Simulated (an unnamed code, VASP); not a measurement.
AlNi in VASP and in the unnamed code

The input INCAR:

```
SYSTEM = AlNi
  ALGO = Fast
  EDIFF = 1E-6
  ENCUT = 520
  GGA = PE
  ISIF = 2
  ISMEAR = 0
  LASPH = .True.
  LCHARG = .False.
  LREAL = .False.
  LWAVE = .False.
  NBANDS = 14
  NELM = 100
  PREC = Accurate
  SIGMA = 0.15
```

File KPOINTS:

```
k-points
0
Gamma
  20 20 20
  0 0 0
```

The input POSCAR:

```
AlNi
1.0
    2.7484293516      0.0000000000      0.0000000000
    0.0000000000      2.7484293516      0.0000000000
    0.0000000000      0.0000000000      2.8207564398
Al Ni
1 1
Direct
    0.0000000000      0.0000000000      0.0000000000
    0.5000000000      0.5000000000      0.5000000000
```

Input for the unnamed code:

```yaml
crystal:
  lattice:
    - [2.7484293516, 0.0, 0.0]
    - [0.0, 2.7484293516, 0.0]
    - [0.0, 0.0, 2.8207564398]
  atoms:
    - { symbol: Al, position: [0.0, 0.0, 0.0] }
    - { symbol: Ni, position: [0.5, 0.5, 0.5] }
basis:
  ecutwfc: 420
kpoints:
  mp_grid: { grid: [20, 20, 20] }
hamiltonian:
  xc: pbe
scf:
  occupations: { method: gaussian, width: 0.15 }
output:
  forces: true
  stress: true
  eigenvalues: true
```

Change from the starting cell: strain -0.050 along x and y, -0.025 along z, atoms carried along.

Alike in both runs: task single point; functional PBE; k mesh 20 × 20 × 20; occupations gaussian, width 0.15 eV; no spin polarisation.

```csv
,VASP,unnamed code
version,VASP 6.6.1,unnamed code
potentials or method,"VASP PAW PBE potentials, release 64 (Al, Ni)","scalar-relativistic, plane waves, PAW"
plane-wave cutoff (eV),520,420
valence electrons in the cell,13,21
```

The unnamed code gave:

| Quantity | Value |
| --- | --- |
| gap on the k mesh at the Fermi level (eV) | none |
| pressure (GPa) | 26.9 |
| traceless stress, the component that is largest in VASP (GPa) | -1.62 |

**Question.** Estimate VASP's values.

**Answer.** gap on the k mesh at the Fermi level (eV): none; pressure (GPa): 27.0; traceless stress, the component that is largest in VASP (GPa): -1.66.

A gap of «none» marks a metal or a gap that the smearing closes. VASP's potentials hold 13 valence electrons a cell and the unnamed code's 21, so a difference there can come from the potentials and not from the codes.

Cost of the runs:

- unnamed code: 4.2 s of wall time on 2 threads of an Arm Neoverse V2, started by `dft run input.yaml --threads 2 --pin off --max-ram 5120MiB --backend cpu --events-out ev --progress --plain --runs-dir out`.

Each run was timed once on a shared host, so it is rough. A time includes anything else that the run computed. The unnamed code was a development build. These times show the scale of the cost.
